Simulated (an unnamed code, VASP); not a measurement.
## One calculation of CaF2, two programs

File INCAR:

```
SYSTEM = CaF2
ALGO     = Normal         ! electronic algorithm
EDIFF    = 1E-6           ! SCF threshold, eV
ENCUT    = 600            ! plane-wave cutoff, eV
GGA      = PS             ! functional
GGA_COMPAT= .FALSE.      
ISIF     = 2              ! what is computed and relaxed
ISMEAR   = 0              ! smearing method
LASPH    = .TRUE.         ! aspherical terms in the spheres
LCHARG   = .FALSE.        ! write CHGCAR
LREAL    = .FALSE.        ! projectors in reciprocal space
LWAVE    = .FALSE.        ! write WAVECAR
NBANDS   = 19             ! bands
NELM     = 120            ! most SCF steps
PREC     = Accurate       ! precision mode
SIGMA    = 0.05           ! smearing width, eV
```

KPOINTS

```
k-points
0
G
  8 8 8
  0 0 0
```

POSCAR

```
CaF2
1.0
    0.0000000000      2.7103819535      2.6561743144
    2.7103819535      0.0000000000      2.6561743144
    2.7103819535      2.7103819535      0.0000000000
Ca F
1 2
Direct
    0.0000000000      0.0000000000      0.0000000000
    0.2500000000      0.2500000000      0.2500000000
    0.7500000000      0.7500000000      0.7500000000
```

Input for the unnamed code:

```yaml
crystal:
  lattice:
    - [0.0, 2.7103819535, 2.6561743144]
    - [2.7103819535, 0.0, 2.6561743144]
    - [2.7103819535, 2.7103819535, 0.0]
  atoms:
    - { symbol: Ca, position: [0.0, 0.0, 0.0] }
    - { symbol: F, position: [0.25, 0.25, 0.25] }
    - { symbol: F, position: [0.75, 0.75, 0.75] }
basis:
  ecutwfc: 420
kpoints:
  mp_grid: { grid: [8, 8, 8] }
hamiltonian:
  xc: pbesol
scf:
  occupations: { method: gaussian, width: 0.05 }
  lower_state_search: standard
output:
  forces: true
  eigenvalues: true
  stress: true
```

Alike in both runs: task single point; functional PBEsol; k mesh 8 × 8 × 8; occupations gaussian, width 0.05 eV; no spin polarisation.

```csv
,VASP,unnamed code
version,VASP 6.6.1,unnamed code
potentials or method,"VASP PAW PBE potentials, release 64 (Ca_sv, F), cutoff 600 eV","scalar-relativistic, plane waves, PAW"
valence electrons in the cell,24,24
```

VASP gave:

```
gap on the k mesh at the Fermi level (eV)                     : 7.25
pressure (GPa)                                                : 2.2
traceless stress, the component that is largest in VASP (GPa) : 1.63
```

Question: Estimate the unnamed code's values.

Answer: gap on the k mesh at the Fermi level (eV): 7.27; pressure (GPa): 1.8; traceless stress, the component that is largest in VASP (GPa): 1.64.

VASP's potentials were made for PBE, not for PBEsol. The functional is the same, so the differences come from potentials, cutoffs and numerics.

Run times:

- unnamed code: 0.62 s of wall time on 1 thread of an AMD EPYC 9R45 (Zen 5), started by `dft run input.yaml --threads 1 --pin off --max-ram 2560MiB --backend cpu --events-out ev --progress --plain --runs-dir out`.

Each run was timed once on a host shared with other jobs, which can slow it. A time includes anything else that the run computed. The unnamed code was a development build.
